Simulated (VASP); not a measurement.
# RbBr (Pm-3m) in VASP: a series of runs, part 2 of 2

VASP 6.6.1. Earlier steps stand in the parts before.

### Step 4. Elastic constants, PBEsol

This run uses another cell than the first one, of 33.71 Å³/atom.

File INCAR:

```
SYSTEM = RbBr
PREC = Accurate
ENCUT = 600
EDIFF = 1E-8
ISMEAR = 0
SIGMA = 0.01
LREAL = .False.
LASPH = .True.
NELM = 100
ALGO = Normal
ISIF = 3
LWAVE = .False.
LCHARG = .True.
GGA = PS
NBANDS = 15
IBRION = 6
NFREE = 2
POTIM = 0.015
NSW = 1
```

File KPOINTS:

```
Automatic mesh
0
Gamma
  6 6 6
  0 0 0
```

File POSCAR:

```
RbBr
1.0
    4.0700891042      0.0000000000      0.0000000000
    0.0000000000      4.0700891042      0.0000000000
    0.0000000000      0.0000000000      4.0700891042
Rb Br
1 1
Direct
    0.0000000000      0.0000000000      0.0000000000
    0.5000000000      0.5000000000      0.5000000000
```

Potentials or basis: VASP PAW PBE potentials, release 64 (Rb_sv, Br).

On the command line:

```console
$ cat potpaw_PBE.64/Rb_sv/POTCAR potpaw_PBE.64/Br/POTCAR > POTCAR
$ mpirun -np 1 vasp_std > vasp.out
```

OUTCAR:

```text
SYSTEM = RbBr
   PREC = Accurate
   ENCUT = 600
   EDIFF = 1E-8
   ISMEAR = 0
   LREAL = .False.
   LASPH = .True.
   NELM = 100
   ISIF = 3
   GGA = PS
   IBRION = 6
   NFREE = 2
   POTIM = 0.015
   NSW = 1

 ion  position               nearest neighbor table
   1  0.000  0.000  0.000-   2 3.52   2 3.52   2 3.52   2 3.52   2 3.52   2 3.52   2 3.52   2 3.52

   2  0.500  0.500  0.500-   1 3.52   1 3.52   1 3.52   1 3.52   1 3.52   1 3.52   1 3.52   1 3.52

  LATTYP: Found a simple cubic cell.
 ALAT       =     4.0700891042

  Lattice vectors:

 A1 = (   4.0700891042,   0.0000000000,   0.0000000000)
 A2 = (   0.0000000000,   4.0700891042,   0.0000000000)
 A3 = (   0.0000000000,   0.0000000000,   4.0700891042)

Analysis of symmetry for initial positions (statically):
=====================================================================
 Subroutine PRICEL returns:
 Original cell was already a primitive cell.

 Routine SETGRP: Setting up the symmetry group for a
 simple cubic supercell.

 Subroutine GETGRP returns: Found 48 space group operations
 (whereof 48 operations were pure point group operations)
 out of a pool of 48 trial point group operations.

The static configuration has the point symmetry O_h .

Analysis of symmetry for dynamics (positions and initial velocities):
=====================================================================
[... 795 lines left out ...]
  in kB        0.8898383      0.8978602      0.8978602     -0.0000000     -0.0000000      0.0000000
  external PRESSURE =       0.8951863 kB  Pullay stress =       0.0000000 kB
[... 17 lines left out ...]
  FREE ENERGIE OF THE ION-ELECTRON SYSTEM (eV)
  ---------------------------------------------------
  free  energy   TOTEN  =        -6.3009165330 eV

  energy  without entropy=       -6.3009165330  energy(sigma->0) =       -6.30091653

 INTERNAL STRAIN TENSORS FROM STRAINED CELLS
 ============================================

 INTERNAL STRAIN TENSOR FOR ION    1 for displacements in x,y,z  (eV/Angst):
          X           Y           Z          XY          YZ          ZX
  --------------------------------------------------------------------------------
  x     0.00000     0.00000     0.00000     0.00000     0.00000    -0.00000
  y     0.00000     0.00000     0.00000     0.00000     0.00000     0.00000
  z     0.00000     0.00000     0.00000     0.00000     0.00000     0.00000

 INTERNAL STRAIN TENSORS FROM DISPLACED ATOMS
 ============================================

 INTERNAL STRAIN TENSOR FOR ION    1 for displacements in x,y,z  (eV/Angst):
          X           Y           Z          XY          YZ          ZX
  --------------------------------------------------------------------------------
  x     0.00000     0.00000     0.00000     0.00000     0.00000     0.00000
  y     0.00000     0.00000     0.00000     0.00000     0.00000     0.00000
  z     0.00000     0.00000     0.00000     0.00000     0.00000     0.00000

 INTERNAL STRAIN TENSOR FOR ION    2 for displacements in x,y,z  (eV/Angst):
          X           Y           Z          XY          YZ          ZX
  --------------------------------------------------------------------------------
  x     0.00000     0.00000     0.00000     0.00000     0.00000     0.00000
  y     0.00000     0.00000     0.00000     0.00000     0.00000     0.00000
  z     0.00000     0.00000     0.00000     0.00000     0.00000     0.00000

 Eigenvectors and eigenvalues of the dynamical matrix
 ----------------------------------------------------

   1 f  =    2.273089 THz    14.282240 2PiTHz   75.822090 cm-1     9.400737 meV
             X         Y         Z           dx          dy          dz
      0.000000  0.000000  0.000000     0.000000   -0.695697   -0.000000
      2.035045  2.035045  2.035045     0.000000    0.718335    0.000000
[... 21 lines left out ...]
   6 f/i=    0.001859 THz     0.011680 2PiTHz    0.062009 cm-1     0.007688 meV
             X         Y         Z           dx          dy          dz
      0.000000  0.000000  0.000000    -0.000000   -0.000000    0.718335
      2.035045  2.035045  2.035045     0.000000    0.000000    0.695697

--------------------------------------------------------------------------------------------------------

 ELASTIC MODULI CONTR FROM IONIC RELAXATION (kBar)
 Direction    XX          YY          ZZ          XY          YZ          ZX
 --------------------------------------------------------------------------------
 XX           0.0000      0.0000      0.0000      0.0000      0.0000      0.0000
 YY           0.0000      0.0000      0.0000      0.0000      0.0000      0.0000
 ZZ           0.0000      0.0000      0.0000      0.0000      0.0000      0.0000
 XY           0.0000      0.0000      0.0000      0.0000      0.0000      0.0000
 YZ           0.0000      0.0000      0.0000      0.0000      0.0000      0.0000
 ZX           0.0000      0.0000      0.0000      0.0000      0.0000      0.0000
 --------------------------------------------------------------------------------

 TOTAL ELASTIC MODULI (kBar)
 Direction    XX          YY          ZZ          XY          YZ          ZX
 --------------------------------------------------------------------------------
 XX         376.9413     72.4998     72.4998      0.0000      0.0000     -0.0000
 YY          72.4998    376.9413     72.4998     -0.0000     -0.0000     -0.0000
 ZZ          72.4998     72.4998    376.9413      0.0000     -0.0000     -0.0000
 XY           0.0000     -0.0000      0.0000     75.0535      0.0000      0.0000
 YZ           0.0000     -0.0000     -0.0000      0.0000     75.0535      0.0000
 ZX          -0.0000     -0.0000     -0.0000      0.0000      0.0000     75.0535
 --------------------------------------------------------------------------------
```

It took 6.9 min on 1 thread of Intel Xeon Platinum 8488C (Sapphire Rapids), shared host; peak memory 0.32 GiB.

What came out:

```yaml
Elastic_constants_C11_C12_C44: 38, 7, 8 GPa
Voigt_bulk_modulus: 17 GPa
Highest_phonon_frequency_at_Γ_LO-TO_splitting_left_out: 76 cm⁻¹
```

Phonon frequencies in cm⁻¹ (negative: imaginary):
```csv
q point,frequencies
"(0.000, 0.000, 0.000)",0 0 0 76 76 76
```

Elastic tensor in Voigt notation (GPa, in the Cartesian axes of the cell as first typed):
```
38  7  7  0  0  0
 7 38  7  0  0  0
 7  7 38  0  0  0
 0  0  0  8  0  0
 0  0  0  0  8  0
 0  0  0  0  0  8
```

Clamped-ion elastic tensor (GPa):
```
38  7  7  0  0  0
 7 38  7  0  0  0
 7  7 38  0  0  0
 0  0  0  8  0  0
 0  0  0  0  8  0
 0  0  0  0  0  8
```

On the elastic constants: the cell is under a pressure of 0.09 GPa, the mean of the first three numbers on OUTCAR's first "in kB" line. That line isn't among those quoted here. By convention, VASP's IBRION = 6 tables give the curvature of the energy in logarithmic strain, while the moduli and stability follow from the slopes of stress against strain. In a stressed cell the two differ by the pressure in the nine constants of the upper-left block (C11, C12, …, C33). So 0.09 GPa was added to those nine, and the others, such as C44, are unchanged. The table in the OUTCAR excerpt is as VASP printed it.

Caveat: the PAW data sets were made with another functional, which shifts forces and pressure a little.
